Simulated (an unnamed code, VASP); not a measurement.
## Two plane-wave programs on Ti3O5

```
Ti O
1.0
     4.86312   -1.91848    0.00000
     4.86312    1.91848    0.00000
    -0.18777    0.00000    9.31235
Ti O
6 10
Cartesian
  9.0586 0.0000 5.9517
  0.4798 0.0000 3.3606
  8.2766 0.0000 8.8976
  1.2619 0.0000 0.4147
  2.0091 0.0000 6.8617
  7.5293 0.0000 2.4506
  5.6491 0.0000 3.1705
  3.8893 0.0000 6.1418
  6.5409 0.0000 0.5135
  2.9975 0.0000 8.7988
  8.3851 0.0000 4.1219
  1.1533 0.0000 5.1905
  2.3063 0.0000 2.2684
  7.2322 0.0000 7.0439
  0.2591 0.0000 7.8827
  9.2794 0.0000 1.4297
```

Alike in both runs: task electric field gradients; functional r2SCAN; k mesh 9 × 9 × 4; occupations fermi-dirac, width 0.05 eV; no spin polarisation.

|  | VASP | unnamed code |
| --- | --- | --- |
| version | VASP 6.6.1 | unnamed code |
| potentials or method | VASP PAW PBE potentials, release 64 (Ti_sv, O) | plane-wave PAW, scalar-relativistic |
| plane-wave cutoff (eV) | 520 | 500 |
| valence electrons in the cell | 132 | 132 |

```csv
,VASP,unnamed code,unnamed code less VASP
pressure (GPa),0.0,-1.3,-1.36
"traceless stress, the component that is largest in VASP (GPa)",-0.15,-0.15,-0.001
rms of the force components (eV/Å),0.012,0.035,+0.0225
size of Vzz on the site where it differs most (V/Å²),29.3,31.8,+2.46
```

VASP's potentials were made for PBE, not for r2SCAN. Atom by atom the forces differ by 0.026 eV/Å (rms over components). With one functional, cell and mesh, what is left measures potentials, basis and numerics.

Run times:

- unnamed code: 57 s of wall time on 1 thread of an AMD EPYC 9R45 (Zen 5), started by `dft run input.yaml --threads 1 --pin off --max-ram 3072MiB --backend cpu --events-out ev --progress --plain --runs-dir out`.

Each run was timed once on a host shared with other jobs, which can slow it. A time includes anything else that the run computed. The unnamed code was a development build.
